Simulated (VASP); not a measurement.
Input of a VASP 6.6.1 run:

INCAR

```
PREC = Accurate
ENCUT = 520
EDIFF = 1E-8
ISMEAR = -1
SIGMA = 0.01
LREAL = Auto
LASPH = T
NELM = 60
ALGO = Normal
ISIF = 2
LWAVE = F
LCHARG = F
GGA = PE
LEFG = T
NELECT = 478.0
NBANDS = 272
LUSENCCL = F
```

KPOINTS

```
Automatic mesh
0
Gamma
  2 2 2
```

POSCAR

```
Ag27Br26
1.0
    0.0000000000      8.6104500000      8.6104500000
    8.6104500000      0.0000000000      8.6104500000
    8.6104500000      8.6104500000      0.0000000000
Ag Br
27 26
Direct
    0.0000000000      0.0000000000      0.0000000000
    0.0000000000      0.0000000000      0.3333333333
    0.0000000000      0.0000000000      0.6666666667
    0.0000000000      0.3333333333      0.0000000000
    0.0000000000      0.3333333333      0.3333333333
    0.0000000000      0.3333333333      0.6666666667
    0.0000000000      0.6666666667      0.0000000000
    0.0000000000      0.6666666667      0.3333333333
    0.0000000000      0.6666666667      0.6666666667
    0.3333333333      0.0000000000      0.0000000000
    0.3333333333      0.0000000000      0.3333333333
    0.3333333333      0.0000000000      0.6666666667
    0.3333333333      0.3333333333      0.0000000000
    0.3333333333      0.3333333333      0.3333333333
    0.3333333333      0.3333333333      0.6666666667
    0.3333333333      0.6666666667      0.0000000000
    0.3333333333      0.6666666667      0.3333333333
    0.3333333333      0.6666666667      0.6666666667
    0.6666666667      0.0000000000      0.0000000000
    0.6666666667      0.0000000000      0.3333333333
    0.6666666667      0.0000000000      0.6666666667
    0.6666666667      0.3333333333      0.0000000000
    0.6666666667      0.3333333333      0.3333333333
    0.6666666667      0.3333333333      0.6666666667
    0.6666666667      0.6666666667      0.0000000000
    0.6666666667      0.6666666667      0.3333333333
    0.6666666667      0.6666666667      0.6666666667
    0.1666666667      0.1666666667      0.5000000000
    0.1666666667      0.1666666667      0.8333333333
    0.1666666667      0.5000000000      0.1666666667
    0.1666666667      0.5000000000      0.5000000000
    0.1666666667      0.5000000000      0.8333333333
    0.1666666667      0.8333333333      0.1666666667
    0.1666666667      0.8333333333      0.5000000000
    0.1666666667      0.8333333333      0.8333333333
    0.5000000000      0.1666666667      0.1666666667
    0.5000000000      0.1666666667      0.5000000000
    0.5000000000      0.1666666667      0.8333333333
    0.5000000000      0.5000000000      0.1666666667
    0.5000000000      0.5000000000      0.5000000000
    0.5000000000      0.5000000000      0.8333333333
    0.5000000000      0.8333333333      0.1666666667
    0.5000000000      0.8333333333      0.5000000000
    0.5000000000      0.8333333333      0.8333333333
    0.8333333333      0.1666666667      0.1666666667
    0.8333333333      0.1666666667      0.5000000000
    0.8333333333      0.1666666667      0.8333333333
    0.8333333333      0.5000000000      0.1666666667
    0.8333333333      0.5000000000      0.5000000000
    0.8333333333      0.5000000000      0.8333333333
    0.8333333333      0.8333333333      0.1666666667
    0.8333333333      0.8333333333      0.5000000000
    0.8333333333      0.8333333333      0.8333333333
```

Potentials or basis: VASP PAW PBE potentials, release 64 (Ag, Br).

Command:

```bash
$ cat potpaw_PBE.64/Ag/POTCAR potpaw_PBE.64/Br/POTCAR > POTCAR
$ mpirun -np 1 vasp_std > vasp.out
```

**Question.** What does it give for the largest force?

**Answer.** 0.317 eV/Å.

Electric field gradients, principal values (V/Å²):
```csv
atom,least,middle,greatest (by size)
1 Ag,-0.091,-0.091,0.182
2 Ag,-25.155,-25.157,50.312
3 Ag,-0.091,-0.094,0.185
4 Ag,-25.155,-25.157,50.312
5 Ag,-25.155,-25.157,50.312
6 Ag,0.787,3.823,-4.610
7 Ag,-0.091,-0.094,0.185
8 Ag,0.787,3.823,-4.610
9 Ag,0.789,3.821,-4.610
10 Ag,-25.155,-25.157,50.312
11 Ag,-25.155,-25.157,50.312
12 Ag,0.787,3.823,-4.610
13 Ag,-25.155,-25.157,50.312
14 Ag,-0.091,-0.091,0.182
15 Ag,-0.091,-0.094,0.185
16 Ag,0.787,3.823,-4.610
17 Ag,-0.091,-0.094,0.185
18 Ag,0.789,3.821,-4.610
19 Ag,-0.091,-0.094,0.185
20 Ag,0.787,3.823,-4.610
21 Ag,0.789,3.821,-4.610
22 Ag,0.787,3.823,-4.610
23 Ag,-0.091,-0.094,0.185
24 Ag,0.789,3.821,-4.610
25 Ag,0.789,3.821,-4.610
26 Ag,0.789,3.821,-4.610
27 Ag,0.001,0.001,-0.002
28 Br,-21.982,-29.668,51.650
29 Br,-21.982,-29.668,51.650
30 Br,-21.982,-29.668,51.650
31 Br,2.498,2.498,-4.996
32 Br,-21.982,-29.668,51.650
33 Br,-21.982,-29.668,51.650
34 Br,-21.982,-29.668,51.650
35 Br,2.498,2.498,-4.996
36 Br,-21.982,-29.668,51.650
37 Br,2.498,2.498,-4.996
38 Br,-21.982,-29.668,51.650
39 Br,2.498,2.498,-4.996
40 Br,2.498,2.498,-4.996
41 Br,2.605,2.606,-5.211
42 Br,-21.982,-29.668,51.650
43 Br,2.605,2.606,-5.211
44 Br,2.605,2.606,-5.211
45 Br,-21.982,-29.668,51.650
46 Br,-21.982,-29.668,51.650
47 Br,2.498,2.498,-4.996
48 Br,-21.982,-29.668,51.650
49 Br,2.605,2.606,-5.211
50 Br,2.605,2.606,-5.211
51 Br,2.498,2.498,-4.996
52 Br,2.605,2.606,-5.211
53 Br,2.498,2.498,-4.996
```

Caveat: the cell carries a net charge on a neutralising background, which shifts energy and pressure; the cell differs from its parent crystal (atoms taken out); without QUAD_EFG the Cq values of the log hold for a quadrupole moment of 1 mb, not for the nuclei.

Timing: the VASP run behind this (53 atoms in its input) took 4.3 min of wall time on one NVIDIA H100 GPU, with one MPI rank of AMD EPYC 7R13 (Zen 3). The host and GPU were shared with other jobs.
